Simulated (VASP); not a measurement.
Here is a VASP 6.6.1 calculation.

File INCAR:

```
PREC = Accurate
ENCUT = 500
EDIFF = 1E-6
ISMEAR = 0
SIGMA = 0.05
LREAL = F
LASPH = T
NELM = 120
ALGO = Normal
ISIF = 2
LWAVE = F
LCHARG = F
GGA = PE
NBANDS = 17
GGA_COMPAT = F
```

The input KPOINTS:

```
regular mesh
0
Gamma
  6 6 6
```

File POSCAR:

```
Na2S
1.0
    0.0000000000      3.1324800000      3.5240400000
    3.1324800000      0.0000000000      3.5240400000
    3.1324800000      3.1324800000      0.0000000000
Na S
2 1
Direct
    0.2500000000      0.2500000000      0.2500000000
    0.7500000000      0.7500000000      0.7500000000
    0.0000000000      0.0000000000      0.0000000000
```

Potentials or basis: VASP PAW PBE potentials, release 64 (Na_pv, S).

Run with:

```bash
$ cat potpaw_PBE.64/Na_pv/POTCAR potpaw_PBE.64/S/POTCAR > POTCAR
$ mpirun -np 1 vasp_std > vasp.out
```

Problem. Predict the band gap on the k mesh.

Solution. 2.36 eV (least direct gap 2.38 eV).

Problem. Estimate the pressure.

Solution. 0.6 GPa.

Stress tensor (GPa, compression positive):
```
 2.24  0.00  0.00
 0.00  2.24  0.00
 0.00  0.00 -2.75
```

Caveat: the cell differs from its parent crystal (strain -0.040 along x and y, +0.080 along z). A k mesh can miss the band edges.

The PBE single point behind this (3 atoms in its input) took 33 s (wall time) on one MPI rank of Intel Xeon 8259CL. The host was shared with other jobs, which can slow a run.
